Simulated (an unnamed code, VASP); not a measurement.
MgSnO2: VASP beside the unnamed code

```
Mg Sn O
1.0
     3.15045    0.01315    0.40598
    -1.57169    2.73014   -0.40986
     1.51396   -0.85731   12.78438
Mg Sn O
2 2 4
Cartesian
  1.5140 -0.8572 12.7844
  0.7569 -0.4284 6.3922
  1.1690 1.1583 3.1943
  3.5026 3.4699 9.5825
  0.8933 1.3179 5.2006
  1.6506 0.8893 11.5928
  1.4423 0.9970 1.1877
  2.1993 0.5685 7.5798
```

Change from the starting cell: cell x2, atoms moved at random (sigma 0.1 Å) and cell strained at random (1.5 %), then relaxed without symmetry.

Alike in both runs: functional PBE; k mesh 6 × 6 × 1; occupations gaussian, width 0.1 eV; no spin polarisation.

The unnamed code relaxed the structure, and its values are those at the end. VASP's run is a single point on that final structure, the one shown.

|  | VASP | unnamed code |
| --- | --- | --- |
| version | VASP 6.6.1 | unnamed code |
| potentials or method | VASP PAW PBE potentials, release 64 (Mg_sv, Sn_d, O), cutoff 750 eV | scalar-relativistic, plane waves, PAW |
| valence electrons in the cell | 72 | 72 |

```tsv
	VASP	unnamed code	unnamed code less VASP
gap on the k mesh at the Fermi level (eV)	0.20	0.20	0.000
least direct gap on the mesh (eV)	0.20	0.20	0.000
pressure (GPa)	0.0	0.0	+0.05
rms of the force components (eV/Å)	0.015	0.001	-0.0140
```

The k mesh is coarse, so the values compare programs but aren't converged.

Cost of the runs:

|  | VASP | unnamed code |
| --- | --- | --- |
| wall time | not given | 205 s |
| run on | 1 core | 1 thread |
| processor | Intel Xeon Platinum 8375C (Ice Lake) | Arm Neoverse V2 |
| launch command | `mpirun -np 1 vasp_std > vasp.out` | `dft run input.yaml --threads 1 --pin off --max-ram 2048MiB --backend cpu --events-out ev --progress --plain --runs-dir out` |

Each time is that of a single run on a shared host, so it is rough. The unnamed code's time covers its whole relaxation, of 23 steps. The unnamed code was a development build.
